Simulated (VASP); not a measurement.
# Si18N23 (a cell with a defect) in VASP: single point with PBEsol

Aim: the single point of Si18N23 (a cell with a defect) with PBEsol.

Everything below comes from runs of VASP 6.6.1. Logs are shortened: lines on timing, memory, paths and dates and some standing lists are left out, and cuts for length are marked.

### 1 The cell of the first run

The cell holds a defect, 41 atoms: a = 7.625 Å, b = 7.625 Å, c = 8.731 Å, α = 90.00°, β = 90.00°, γ = 120.00°.

### 2 Single point, PBEsol, collinear spin

The input, INCAR:

```
PREC = Accurate ; ENCUT = 520
EDIFF = 1E-6 ; ISMEAR = -1
SIGMA = 0.05 ; LREAL = Auto
LASPH = T ; NELM = 200
ALGO = Normal ; ISIF = 2
LWAVE = F ; LCHARG = F
ISPIN = 2 ; MAGMOM = 0 0 0 0 0 0 0 0.333 0 0 0 0 0.333 0.333 0 0 0 0 0 0 0 0 0 0 0 0 0 0 0 0 0 0 0 0 0 0 0 0 0 0 0
LORBIT = 11 ; GGA = PS
NBANDS = 124 ; GGA_COMPAT = F
```

The input, KPOINTS:

```
Automatic mesh
0
Gamma
  1 1 1
```

The input, POSCAR:

```
Si18N23
1.0
    7.6247150000      0.0000000000      0.0000000000
   -3.8123570000      6.6031970000      0.0000000000
    0.0000000000      0.0000000000      8.7312990000
Si N
18 23
Direct
    0.1726300000      0.7681100000      0.0808900000
    0.1689200000      0.7650200000      0.4144600000
    0.1753800000      0.7701400000      0.7480700000
    0.2304000000      0.4054800000      0.0862900000
    0.2191400000      0.3930600000      0.4194700000
    0.2444800000      0.4217700000      0.7527900000
    0.5902600000      0.8266900000      0.0790500000
    0.5773500000      0.8077600000      0.4167700000
    0.6093700000      0.8561500000      0.7319400000
    0.8185100000      0.2226600000      0.2572500000
    0.8210900000      0.2247600000      0.6027800000
    0.8295400000      0.2399900000      0.9228200000
    0.7657600000      0.5920300000      0.2453200000
    0.7671400000      0.5932600000      0.5810800000
    0.7680600000      0.6024500000      0.9114500000
    0.4060200000      0.1722800000      0.2506400000
    0.4052000000      0.1754900000      0.5843800000
    0.4097500000      0.1785500000      0.9171400000
    0.3298800000      0.6652200000      0.0794100000
    0.3166100000      0.6519800000      0.4078600000
    0.3460000000      0.6829500000      0.7438200000
    0.6659700000      0.3318600000      0.2504900000
    0.6656500000      0.3313100000      0.5857700000
    0.6695800000      0.3415600000      0.9156500000
    0.3318200000      0.0311100000      0.0825000000
    0.3328600000      0.0278100000      0.4184800000
    0.3330300000      0.0331600000      0.7503400000
    0.9686700000      0.2989100000      0.0921500000
    0.9553200000      0.2747200000      0.4286700000
    0.9829700000      0.3202000000      0.7601300000
    0.6978200000      0.6718600000      0.0802600000
    0.7054800000      0.6852700000      0.7425900000
    0.6583400000      0.9614900000      0.2513600000
    0.6964300000      0.6641500000      0.4135400000
    0.6727100000      0.9771800000      0.9153800000
    0.0271000000      0.7018600000      0.2471500000
    0.0285600000      0.7006400000      0.5817000000
    0.0296000000      0.7038400000      0.9139500000
    0.2950000000      0.3238200000      0.2527700000
    0.3005700000      0.3319100000      0.5861100000
    0.3046800000      0.3357400000      0.9187000000
```

Potentials or basis: VASP PAW PBE potentials, release 64 (Si, N).

Run with:

```
$ cat potpaw_PBE.64/Si/POTCAR potpaw_PBE.64/N/POTCAR > POTCAR
$ mpirun -np 1 vasp_gam > vasp.out
```

OUTCAR:

```text
PREC = Accurate
   ENCUT = 520
   EDIFF = 1E-6
   ISMEAR = -1
   LREAL = Auto
   LASPH = T
   NELM = 200
   ISIF = 2
   ISPIN = 2
   LORBIT = 11
   GGA = PS

 ion  position               nearest neighbor table
   1  0.173  0.768  0.081-  19 1.73  38 1.74  36 1.74  25 1.75   3 2.91   2 2.91   7 2.99   4 3.01
                            13 3.05  16 3.06  15 3.07  18 3.07
   2  0.169  0.765  0.414-  20 1.73  37 1.73  36 1.74  26 1.75   1 2.91   3 2.91   8 2.96  14 3.03
                             5 3.05  13 3.05  16 3.06  17 3.10
   3  0.175  0.770  0.748-  21 1.73  38 1.74  37 1.75  27 1.75   1 2.91   2 2.91   6 2.96   9 3.04
                            17 3.04  15 3.06  14 3.07  18 3.08
   4  0.230  0.405  0.086-  19 1.73  28 1.74  41 1.75  39 1.75   5 2.91   6 2.91   7 3.01   1 3.01
                            12 3.02  16 3.07  18 3.07  10 3.11
   5  0.219  0.393  0.419-  20 1.73  40 1.73  39 1.74  29 1.75   4 2.91   6 2.92   8 2.97  10 3.01
                            17 3.03   2 3.05  16 3.07  11 3.09
   6  0.244  0.422  0.753-  21 1.74  30 1.74  41 1.74  40 1.75   4 2.91   5 2.92   3 2.96  18 3.07
                            17 3.08   9 3.09  11 3.09  12 3.12
   7  0.590  0.827  0.079-  19 1.74  35 1.74  31 1.74  33 1.75   8 2.95   1 2.99   4 3.01  15 3.04
                             9 3.04  10 3.05  12 3.06  13 3.08
   8  0.577  0.808  0.417-  20 1.73  34 1.74  33 1.77   9 2.77   7 2.95   2 2.96   5 2.97  14 3.03
                            13 3.06  10 3.08
   9  0.609  0.856  0.732-  21 1.77  32 1.79  35 1.79  11 2.69   8 2.77   7 3.04   3 3.04  12 3.04
[... 40 lines left out ...]
  40  0.301  0.332  0.586-   5 1.73  17 1.74   6 1.75
  41  0.305  0.336  0.919-  18 1.74   6 1.74   4 1.75

  LATTYP: Found a hexagonal cell.
 ALAT       =     7.6247150000
 C/A-ratio  =     1.1451311951

  Lattice vectors:

 A1 = (   7.6247150000,   0.0000000000,   0.0000000000)
 A2 = (  -3.8123570000,   6.6031970000,   0.0000000000)
 A3 = (   0.0000000000,   0.0000000000,   8.7312990000)

Analysis of symmetry for initial positions (statically):
=====================================================================
 Subroutine PRICEL returns:
 Original cell was already a primitive cell.

 Routine SETGRP: Setting up the symmetry group for a
 hexagonal supercell.

 Subroutine GETGRP returns: Found  1 space group operations
 (whereof  1 operations were pure point group operations)
 out of a pool of 24 trial point group operations.

The static configuration has the point symmetry C_1 .

Analysis of symmetry for dynamics (positions and initial velocities):
=====================================================================
 Subroutine PRICEL returns:
 Original cell was already a primitive cell.

 Routine SETGRP: Setting up the symmetry group for a
 hexagonal supercell.

 Subroutine GETGRP returns: Found  1 space group operations
 (whereof  1 operations were pure point group operations)
 out of a pool of 24 trial point group operations.

The dynamic configuration has the point symmetry C_1 .

Analysis of structural, dynamic, and magnetic symmetry:
=====================================================================
 Subroutine PRICEL returns:
 Original cell was already a primitive cell.

 Routine SETGRP: Setting up the symmetry group for a
 hexagonal supercell.

 Subroutine GETGRP returns: Found  1 space group operations
 (whereof  1 operations were pure point group operations)
 out of a pool of 24 trial point group operations.

The overall configuration has the point symmetry C_1 .

 Subroutine INISYM returns: Found  1 space group operations
 (whereof  1 operations are pure point group operations),
 and found     1 'primitive' translations

----------------------------------------------------------------------------------------

                                     Primitive cell

  volume of cell :     439.5990

  direct lattice vectors                    reciprocal lattice vectors
     7.624715000  0.000000000  0.000000000     0.131152443  0.075720887  0.000000000
    -3.812357000  6.603197000  0.000000000     0.000000000  0.151441794  0.000000000
     0.000000000  0.000000000  8.731299000     0.000000000  0.000000000  0.114530495

  length of vectors
     7.624715000  7.624714848  8.731299000     0.151441791  0.151441794  0.114530495

[... 120 lines left out ...]
   dimension x,y,z NGXF=   120 NGYF=  120 NGZF=  140
   ions per type =              18  23
   NGX,Y,Z   is equivalent  to a cutoff of  13.08, 13.08, 13.33 a.u.
   NGXF,Y,Z  is equivalent  to a cutoff of  26.16, 26.16, 26.66 a.u.
 SYSTEM =  unknown system
   PREC   = accura    normal or accurate (medium, high low for compatibility)
   ISTART =      0    job   : 0-new  1-cont  2-samecut
   ICHARG =      2    charge: 1-file 2-atom 10-const
   ISPIN  =      2    spin polarized calculation?
   LNONCOLLINEAR =      F non collinear calculations
   LSORBIT =      F    spin-orbit coupling
   LASPH  =      T    aspherical Exc in radial PAW
   ENCUT  =  520.0 eV  38.22 Ry    6.18 a.u.  14.18 14.18 16.23*2*pi/ulx,y,z
   NELM   =    200;   NELMIN=  2; NELMDL= -5     # of ELM steps
   EDIFF  = 0.1E-05   stopping-criterion for ELM
   LREAL  =      T    real-space projection
   EDIFFG = 0.1E-04   stopping-criterion for IOM
   NSW    =      0    number of steps for IOM
   IBRION =     -1    ionic relax: 0-MD 1-quasi-New 2-CG
   NFREE  =      0    steps in history (QN), initial steepest desc. (CG)
   ISIF   =      2    stress and relaxation
   ISYM   =      2    0-nonsym 1-usesym 2-fastsym
   POTIM  = 0.5000    time-step for ionic-motion
   TEBEG  =    0.0;   TEEND  =   0.0 temperature during run
   PSTRESS=    0.0 pullay stress
   NELECT =     187.0000    total number of electrons
   NUPDOWN=      -1.0000    fix difference up-down
   EMIN   =  10.00;   EMAX   =-10.00  energy-range for DOS
   EFERMI =   0.00;   METHOD = LEGACY
   ISMEAR =    -1;   SIGMA  =   0.05  broadening in eV -4-tet -1-fermi 0-gaus
   EFERMI_NEDOS =   21; number of points for ismear=-14 and -15
   IALGO  =     38    algorithm
   IMIX   =      4    mixing-type and parameters
     AMIX     =   0.40;   BMIX     =  1.00
     AMIX_MAG =   1.60;   BMIX_MAG =  1.00
  volume/ion in A,a.u.               =      10.72        72.36
  Fermi-wavevector in a.u.,A,eV,Ry     =   1.231222  2.326673 20.625184  1.515908
  Thomas-Fermi vector in A             =   2.366040
   LORBIT       =     11    0 simple, 1 ext, 2 COOP (PROOUT), +10 PAW based schemes
   GGA     = PS    functional components
   LHFCALC =     F    Hartree Fock is set to
   AEXX    =    0.0000 exact exchange contribution
   IVDW    =     0    specifies the selected vdW correction
   LEPSILON=     F    determine dielectric tensor
   LRPA    =     F    only Hartree local field effects (RPA)
 spin polarized calculation
  energy-cutoff  :      520.00
  volume of cell :      439.60
 maximum number of plane-waves:      5954
 NGX is ok and might be reduce to    60
   NGX = 29   NGY = 29   NGZ = 33

 number of electron     187.0000006 magnetization       0.9992109

 Free energy of the ion-electron system (eV)
  ---------------------------------------------------
  ext. energy  EPLUGINS =         0.00000000
  ---------------------------------------------------
  free energy    TOTEN  =      -346.01471414 eV

  energy without entropy =     -346.01434651  energy(sigma->0) =     -346.01453032

 E-fermi :   8.4783     XC(G=0): -10.9075

 val. band max:        8.0893725063   @ k =   0.0000   0.0000   0.0000
 cond. band min:       8.8671385773   @ k =   0.0000   0.0000   0.0000
 fundamental gap:      0.7777660710
 Fermi energy:         8.4782555382

 spin component 1

 k-point     1 :       0.0000    0.0000    0.0000
  band No.  band energies     occupation
      1     -11.5572      1.00000
      2     -10.3602      1.00000
      3     -10.3123      1.00000
      4     -10.1678      1.00000
      5      -9.9501      1.00000
      6      -9.5405      1.00000
[... 97 lines left out ...]
    104      11.6231      0.00000
    105      11.6609      0.00000
 Fermi energy:         8.4782555382

 spin component 2

 k-point     1 :       0.0000    0.0000    0.0000
  band No.  band energies     occupation
      1     -11.5414      1.00000
      2     -10.3380      1.00000
      3     -10.3011      1.00000
      4     -10.1566      1.00000
      5      -9.9291      1.00000
      6      -9.5195      1.00000
[... 97 lines left out ...]
    104      11.6670      0.00000
    105      11.7174      0.00000
 [bands above 105 left out]

------------------------ aborting loop because EDIFF is reached ----------------------------------------

  FORCE on cell =-STRESS in cart. coord.  units (eV):
  Direction    XX          YY          ZZ          XY          YZ          ZX
  --------------------------------------------------------------------------------------
  -------------------------------------------------------------------------------------
  Total       -2.9220471    -10.1794392      2.8126842      1.0338649      5.9605426      0.2262212
  in kB      -10.6497904    -37.1003242     10.2512030      3.7680586     21.7239927      0.8244933
  external PRESSURE =     -12.4996372 kB  Pullay stress =       0.0000000 kB

 VOLUME and BASIS-vectors are now :
 -----------------------------------------------------------------------------
  energy-cutoff  :      520.00
  volume of cell :      439.60
      direct lattice vectors                 reciprocal lattice vectors
     7.624715000  0.000000000  0.000000000     0.131152443  0.075720887  0.000000000
    -3.812357000  6.603197000  0.000000000     0.000000000  0.151441794  0.000000000
     0.000000000  0.000000000  8.731299000     0.000000000  0.000000000  0.114530495

 POSITION                                       TOTAL-FORCE (eV/Angst)
 -----------------------------------------------------------------------------------
     -1.61205      5.07198      0.70627        -0.072772      0.252489     -0.008367
     -1.62856      5.05158      3.61877        -0.083187      0.217150     -0.006374
     -1.59883      5.08539      6.53162        -0.143277      0.269324     -0.001993
      0.21090      2.67746      0.75342         0.098918     -0.129263      0.024954
      0.17240      2.59545      3.66252         0.107983     -0.101119     -0.010890
      0.25615      2.78503      6.57283         0.136299     -0.228940     -0.021497
[... 33 lines left out ...]
      1.02640      2.19167      5.11750        -0.158747      0.075935     -0.015648
      1.04314      2.21696      8.02144        -0.128185      0.054893     -0.011427
 -----------------------------------------------------------------------------------
    total drift:                               -0.003560     -0.001883      0.001038

  FREE ENERGIE OF THE ION-ELECTRON SYSTEM (eV)
  ---------------------------------------------------
  free  energy   TOTEN  =      -346.0147141371 eV

  energy  without entropy=     -346.0143465061  energy(sigma->0) =     -346.01453032

 total charge

# of ion       s       p       d       tot
------------------------------------------
    1        0.675   0.970   0.000   1.645
    2        0.676   0.975   0.000   1.651
    3        0.675   0.967   0.000   1.643
    4        0.675   0.968   0.000   1.643
    5        0.676   0.974   0.000   1.650
    6        0.675   0.962   0.000   1.636
[... 33 lines left out ...]
   40        1.206   2.726   0.000   3.932
   41        1.206   2.720   0.000   3.926
--------------------------------------------------
tot         40.072  79.657   0.000 119.729

 magnetization (x)

# of ion       s       p       d       tot
------------------------------------------
    1        0.000   0.000   0.000   0.000
    2       -0.000   0.000   0.000  -0.000
    3        0.000   0.001   0.000   0.001
    4       -0.000  -0.000   0.000  -0.000
    5       -0.000   0.001   0.000   0.001
    6        0.001   0.001   0.000   0.002
[... 33 lines left out ...]
   40       -0.000  -0.000   0.000  -0.000
   41        0.000  -0.000   0.000   0.000
--------------------------------------------------
tot          0.113   0.390   0.000   0.504
```

Run time: 6.9 min. Hardware: 1 thread of AMD EPYC 7R43 (Zen 3), shared host; peak memory 0.69 GiB.

What came out:

| Property | Result |
| --- | --- |
| Free energy | -346.0147 eV |
| Pressure | -1.2 GPa |
| Largest force | 0.471 eV/Å |
| Band gap on the k mesh | 0.78 eV |
| Net moment | 1.00 μB per cell |
| Site moments | Si +0.00, -0.00, +0.18, +0.01, +0.08 (each value once); N +0.00, +0.05, +0.01, +0.02, -0.00, +0.04, +0.03 (each value once) μB |
| Valence electrons inside the program's atomic spheres | Si 1.65, 1.64, 1.54, 1.61, 1.66 (each value once); N 3.95, 3.94, 3.91, 3.93, 3.92, 3.90, 3.89 (each value once) |

Forces on the atoms (eV/Å):
```
Si  -0.073  0.252 -0.008
Si  -0.083  0.217 -0.006
Si  -0.143  0.269 -0.002
Si   0.099 -0.129  0.025
Si   0.108 -0.101 -0.011
Si   0.136 -0.229 -0.021
Si   0.118 -0.042 -0.023
Si   0.293  0.176  0.017
Si   0.004  0.252  0.192
Si   0.030 -0.229 -0.033
Si  -0.147 -0.092 -0.044
Si  -0.063 -0.318  0.151
Si  -0.070  0.120 -0.011
Si  -0.161  0.152 -0.030
Si   0.001  0.103  0.120
Si  -0.121 -0.048 -0.006
Si  -0.060 -0.090  0.012
Si  -0.115 -0.097  0.002
N   -0.001  0.028 -0.029
N   -0.179 -0.142  0.198
N   -0.183  0.001 -0.237
N    0.025 -0.045  0.008
N    0.027 -0.086  0.096
N    0.040  0.007 -0.025
N   -0.054  0.012 -0.006
N   -0.103 -0.029  0.017
N   -0.140 -0.024  0.020
N   -0.167 -0.111  0.000
N   -0.024 -0.123  0.012
N    0.074  0.007 -0.285
N    0.138 -0.072 -0.006
N    0.236 -0.119 -0.390
N    0.029  0.126 -0.083
N    0.284 -0.215  0.091
N    0.141  0.115  0.331
N    0.170  0.144  0.019
N    0.199  0.082 -0.004
N    0.159  0.145  0.003
N   -0.137  0.006 -0.023
N   -0.159  0.076 -0.016
N   -0.128  0.055 -0.011
```

Caveat: the k points lie up to 0.95 Å⁻¹ apart, too coarse for converged energies, forces and pressures; the PAW data sets were made with another functional, which shifts forces and pressure a little.
